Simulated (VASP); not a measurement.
# La (P6_3/mmc) in VASP: notebook

La is run at these levels: RPBE; tasks: single point.

Everything below comes from runs of VASP 6.6.1. Logs are shortened: lines on timing, memory, paths and dates and some standing lists are left out, and cuts for length are marked.

### Step 1. The cell of the first run

It takes space group P6_3/mmc (No. 194, hexagonal). Conventional cell: a = 3.677 Å, b = 3.677 Å, c = 11.812 Å, α = 90.00°, β = 90.00°, γ = 120.00°. La (site symmetry -3m) has 12 La at 3.64 to 3.68 Å within 4.8 Å. La (site symmetry -6m2) has 12 La at 3.64 to 3.68 Å within 4.8 Å.

### Step 2. Single point, RPBE (34.57 Å³/atom)

INCAR

```
SYSTEM = La
PREC     = Accurate       ! precision mode
ENCUT    = 520            ! plane-wave cutoff, eV
EDIFF    = 1E-6           ! SCF threshold, eV
ISMEAR   = -1             ! smearing method
SIGMA    = 0.1            ! smearing width, eV
LREAL    = .False.        ! projectors in reciprocal space
LASPH    = .True.         ! aspherical terms in the spheres
NELM     = 100            ! most SCF steps
ALGO     = Normal         ! electronic algorithm
ISIF     = 2              ! what is computed and relaxed
LWAVE    = .False.        ! write WAVECAR
LCHARG   = .False.        ! write CHGCAR
GGA      = RP             ! functional
NBANDS   = 30             ! bands
```

KPOINTS

```
regular mesh
0
Gamma
  13 13 4
  0 0 0
```

POSCAR

```
La
1.0
    3.6765906394      0.0000000000      0.0000000000
   -1.8382953197      3.1840208930      0.0000000000
    0.0000000000      0.0000000000     11.8120991133
La
4
Direct
    1.0000000000      1.0000000000      1.0000000000
    0.0000000000      0.0000000000      0.5000000000
    0.3333333333      0.6666666667      0.7500000000
    0.6666666667      0.3333333333      0.2500000000
```

Potentials or basis: VASP PAW PBE potentials, release 64 (La).

Command:

```bash
$ cat potpaw_PBE.64/La/POTCAR > POTCAR
$ mpirun -np 1 vasp_std > vasp.out
```

OUTCAR:

```text
SYSTEM = La
   PREC = Accurate
   ENCUT = 520
   EDIFF = 1E-6
   ISMEAR = -1
   LREAL = .False.
   LASPH = .True.
   NELM = 100
   ISIF = 2
   GGA = RP

 ion  position               nearest neighbor table
   1  0.000  0.000  0.000-   3 3.64   4 3.64   3 3.64   4 3.64   4 3.64   3 3.64
   2  0.000  0.000  0.500-   3 3.64   4 3.64   3 3.64   4 3.64   4 3.64   3 3.64
   3  0.333  0.667  0.750-   1 3.64   2 3.64   1 3.64   2 3.64   1 3.64   2 3.64
   4  0.667  0.333  0.250-   1 3.64   2 3.64   1 3.64   2 3.64   1 3.64   2 3.64

  LATTYP: Found a hexagonal cell.
 ALAT       =     3.6765906394
 C/A-ratio  =     3.2127860488

  Lattice vectors:

 A1 = (   3.6765906394,   0.0000000000,   0.0000000000)
 A2 = (  -1.8382953197,   3.1840208930,   0.0000000000)
 A3 = (   0.0000000000,   0.0000000000,  11.8120991133)

Analysis of symmetry for initial positions (statically):
=====================================================================
 Subroutine PRICEL returns:
 Original cell was already a primitive cell.

 Routine SETGRP: Setting up the symmetry group for a
 hexagonal supercell.

 Subroutine GETGRP returns: Found 24 space group operations
 (whereof 12 operations were pure point group operations)
 out of a pool of 24 trial point group operations.

The static configuration has the point symmetry D_3d.
 The point group associated with its full space group is D_6h.

Analysis of symmetry for dynamics (positions and initial velocities):
=====================================================================
 Subroutine PRICEL returns:
 Original cell was already a primitive cell.

 Routine SETGRP: Setting up the symmetry group for a
 hexagonal supercell.

 Subroutine GETGRP returns: Found 24 space group operations
 (whereof 12 operations were pure point group operations)
 out of a pool of 24 trial point group operations.

The dynamic configuration has the point symmetry D_3d.
 The point group associated with its full space group is D_6h.

 Subroutine INISYM returns: Found 24 space group operations
 (whereof 12 operations are pure point group operations),
 and found     1 'primitive' translations

----------------------------------------------------------------------------------------

                                     Primitive cell

  volume of cell :     138.2765

  direct lattice vectors                    reciprocal lattice vectors
     3.676590639  0.000000000  0.000000000     0.271991118  0.157034145  0.000000000
    -1.838295320  3.184020893  0.000000000     0.000000000  0.314068291  0.000000000
     0.000000000  0.000000000 11.812099113     0.000000000  0.000000000  0.084658958

  length of vectors
     3.676590639  3.676590639 11.812099113     0.314068291  0.314068291  0.084658958

  position of ions in fractional coordinates (direct lattice)
     0.000000000  0.000000000  0.000000000
     0.000000000  0.000000000  0.500000000
     0.333333333  0.666666667  0.750000000
     0.666666667  0.333333333  0.250000000

  ion indices of the primitive-cell ions
   primitive index   ion index
                 1           1
                 2           2
                 3           3
                 4           4

----------------------------------------------------------------------------------------

 KPOINTS: regular mesh

Automatic generation of k-mesh.
 Grid dimensions read from file:
 generate k-points for:   13   13    4

 Generating k-lattice:

  Cartesian coordinates                     Fractional coordinates (reciprocal lattice)
     0.020922394  0.012079550  0.000000000     0.076923077 -0.000000000  0.000000000
     0.000000000  0.024159099  0.000000000     0.000000000  0.076923077  0.000000000
     0.000000000  0.000000000  0.021164739     0.000000000  0.000000000  0.250000000

  Length of vectors
     0.024159099  0.024159099  0.021164739

  Shift w.r.t. Gamma in fractional coordinates (k-lattice)
     0.000000000  0.000000000  0.000000000

 Subroutine IBZKPT returns following result:
 ===========================================

 Found     63 irreducible k-points:

 Following reciprocal coordinates:
            Coordinates               Weight
  0.000000  0.000000  0.000000      1.000000
  0.076923  0.000000  0.000000      6.000000
  0.153846  0.000000  0.000000      6.000000
  0.230769  0.000000  0.000000      6.000000
  0.307692  0.000000  0.000000      6.000000
  0.384615  0.000000  0.000000      6.000000
[... 16 lines left out ...]
  0.076923  0.000000  0.250000     12.000000
  0.153846  0.000000  0.250000     12.000000
 [... further k-points ...]
   k-points           NKPTS =     63   k-points in BZ     NKDIM =     63   number of bands    NBANDS=     30
   number of dos      NEDOS =    301   number of ions     NIONS =      4
   total plane-waves  NPLWV =  70560
   dimension x,y,z NGX =    28 NGY =   28 NGZ =   90
   dimension x,y,z NGXF=    56 NGYF=   56 NGZF=  180
   ions per type =               4
   NGX,Y,Z   is equivalent  to a cutoff of  12.66, 12.66, 12.67 a.u.
   NGXF,Y,Z  is equivalent  to a cutoff of  25.32, 25.32, 25.33 a.u.
 SYSTEM =  La
   PREC   = accura    normal or accurate (medium, high low for compatibility)
   ISTART =      0    job   : 0-new  1-cont  2-samecut
   ICHARG =      2    charge: 1-file 2-atom 10-const
   ISPIN  =      1    spin polarized calculation?
   LNONCOLLINEAR =      F non collinear calculations
   LSORBIT =      F    spin-orbit coupling
   LASPH  =      T    aspherical Exc in radial PAW
   ENCUT  =  520.0 eV  38.22 Ry    6.18 a.u.   6.84  6.84 21.96*2*pi/ulx,y,z
   NELM   =    100;   NELMIN=  2; NELMDL= -5     # of ELM steps
   EDIFF  = 0.1E-05   stopping-criterion for ELM
   LREAL  =      F    real-space projection
   EDIFFG = 0.1E-04   stopping-criterion for IOM
   NSW    =      0    number of steps for IOM
   IBRION =     -1    ionic relax: 0-MD 1-quasi-New 2-CG
   NFREE  =      0    steps in history (QN), initial steepest desc. (CG)
   ISIF   =      2    stress and relaxation
   ISYM   =      2    0-nonsym 1-usesym 2-fastsym
   POTIM  = 0.5000    time-step for ionic-motion
   TEBEG  =    0.0;   TEEND  =   0.0 temperature during run
   PSTRESS=    0.0 pullay stress
   NELECT =      44.0000    total number of electrons
   NUPDOWN=      -1.0000    fix difference up-down
   EMIN   =  10.00;   EMAX   =-10.00  energy-range for DOS
   EFERMI =   0.00;   METHOD = LEGACY
   ISMEAR =    -1;   SIGMA  =   0.10  broadening in eV -4-tet -1-fermi 0-gaus
   EFERMI_NEDOS =   21; number of points for ismear=-14 and -15
   IALGO  =     38    algorithm
   IMIX   =      4    mixing-type and parameters
     AMIX     =   0.40;   BMIX     =  1.00
     AMIX_MAG =   1.60;   BMIX_MAG =  1.00
  volume/ion in A,a.u.               =      34.57       233.28
  Fermi-wavevector in a.u.,A,eV,Ry     =   1.117660  2.112071 16.995900  1.249163
  Thomas-Fermi vector in A             =   2.254284
   LORBIT       =      0    0 simple, 1 ext, 2 COOP (PROOUT), +10 PAW based schemes
   GGA     = RP    functional components
   LHFCALC =     F    Hartree Fock is set to
   AEXX    =    0.0000 exact exchange contribution
   IVDW    =     0    specifies the selected vdW correction
   LEPSILON=     F    determine dielectric tensor
   LRPA    =     F    only Hartree local field effects (RPA)
 non-spin polarized calculation
  energy-cutoff  :      520.00
  volume of cell :      138.28
 maximum number of plane-waves:      3742
 NGX is ok and might be reduce to    28

 number of electron      43.9999998 magnetization

 Free energy of the ion-electron system (eV)
  ---------------------------------------------------
  ext. energy  EPLUGINS =         0.00000000
  ---------------------------------------------------
  free energy    TOTEN  =       -18.10622556 eV

  energy without entropy =      -17.90154059  energy(sigma->0) =      -18.00388308

 E-fermi :   8.6777     XC(G=0):  -9.7742

 val. band max:        8.6771746250   @ k =   0.0769   0.0769   0.0000
 cond. band min:       8.6804562417   @ k =   0.1538   0.0769   0.0000
 fundamental gap:      0.0032816167
 Fermi energy:         8.6776934882

 k-point     1 :       0.0000    0.0000    0.0000
  band No.  band energies     occupation
      1     -24.1296      2.00000
      2     -23.9985      2.00000
      3     -23.9917      2.00000
      4     -23.8545      2.00000
      5      -8.7026      2.00000
      6      -7.9005      2.00000
[... 22 lines left out ...]
     29      10.1359      0.00000
     30      10.2233      0.00000

 k-point     2 :       0.0769    0.0000    0.0000
  band No.  band energies     occupation
      1     -24.1173      2.00000
      2     -23.9894      2.00000
      3     -23.9825      2.00000
      4     -23.8489      2.00000
      5      -8.6729      2.00000
      6      -7.9101      2.00000
[... 22 lines left out ...]
     29      10.2998      0.00000
     30      10.3306      0.00000

 k-point     3 :       0.1538    0.0000    0.0000
  band No.  band energies     occupation
      1     -24.0823      2.00000
      2     -23.9638      2.00000
      3     -23.9570      2.00000
      4     -23.8337      2.00000
      5      -8.5872      2.00000
      6      -7.9563      2.00000
[... 22 lines left out ...]
     29      10.3420      0.00000
     30      10.4046      0.00000

 k-point     4 :       0.2308    0.0000    0.0000
  band No.  band energies     occupation
      1     -24.0307      2.00000
      2     -23.9275      2.00000
      3     -23.9206      2.00000
      4     -23.8139      2.00000
      5      -8.4578      2.00000
      6      -8.0951      2.00000
[... 616 lines left out ...]
     29      10.2011      0.00000
     30      10.2918      0.00000

 k-point    23 :       0.0769    0.0000    0.2500
  band No.  band energies     occupation
      1     -24.1075      2.00000
      2     -24.0370      2.00000
      3     -23.9341      2.00000
      4     -23.8596      2.00000
      5      -8.6175      2.00000
      6      -8.2103      2.00000
[... 22 lines left out ...]
     29      10.2356      0.00000
     30      10.2663      0.00000

 k-point    24 :       0.1538    0.0000    0.2500
  band No.  band energies     occupation
      1     -24.0732      2.00000
      2     -24.0077      2.00000
      3     -23.9124      2.00000
      4     -23.8435      2.00000
      5      -8.5404      2.00000
      6      -8.2013      2.00000
[... 22 lines left out ...]
     29      10.2796      0.00000
     30      10.3272      0.00000

 [... further k-points ...]

------------------------ aborting loop because EDIFF is reached ----------------------------------------

  FORCE on cell =-STRESS in cart. coord.  units (eV):
  Direction    XX          YY          ZZ          XY          YZ          ZX
  --------------------------------------------------------------------------------------
  -------------------------------------------------------------------------------------
  Total        3.0201787      3.0201787      3.0649249      0.0000000      0.0000000      0.0000000
  in kB       34.9941105     34.9941105     35.5125736      0.0000000      0.0000000      0.0000000
  external PRESSURE =      35.1669315 kB  Pullay stress =       0.0000000 kB

 VOLUME and BASIS-vectors are now :
 -----------------------------------------------------------------------------
  energy-cutoff  :      520.00
  volume of cell :      138.28
      direct lattice vectors                 reciprocal lattice vectors
     3.676590639  0.000000000  0.000000000     0.271991118  0.157034145  0.000000000
    -1.838295320  3.184020893  0.000000000     0.000000000  0.314068291  0.000000000
     0.000000000  0.000000000 11.812099113     0.000000000  0.000000000  0.084658958

 POSITION                                       TOTAL-FORCE (eV/Angst)
 -----------------------------------------------------------------------------------
      0.00000      0.00000      0.00000        -0.000000      0.000000      0.000000
      0.00000      0.00000      5.90605        -0.000000      0.000000      0.000000
     -0.00000      2.12268      8.85907         0.000000      0.000000     -0.000000
      1.83830      1.06134      2.95302        -0.000000      0.000000     -0.000000
 -----------------------------------------------------------------------------------
    total drift:                               -0.000000      0.000000      0.000000

  FREE ENERGIE OF THE ION-ELECTRON SYSTEM (eV)
  ---------------------------------------------------
  free  energy   TOTEN  =       -18.1062255644 eV

  energy  without entropy=      -17.9015405904  energy(sigma->0) =      -18.00388308
```

Run time: 3.7 min. Hardware: 1 thread of Intel Xeon 6975P-C (Granite Rapids), shared host; peak memory 0.38 GiB.

What came out:

| Property | Result |
| --- | --- |
| Free energy | -18.1062 eV |
| Pressure | 3.5 GPa |
| Band gap on the k mesh | zero (bands 22 and 23 overlap by 1.21 eV) |

Caveat: the cell stands under pressure; the PAW data sets were made with another functional, which shifts forces and pressure a little; spin-orbit coupling is left out, which moves the levels of the heavy elements.

(Part 1 of 2 ends here.)

The gap in the log of VASP goes by the Fermi energy; the results here count the filled bands.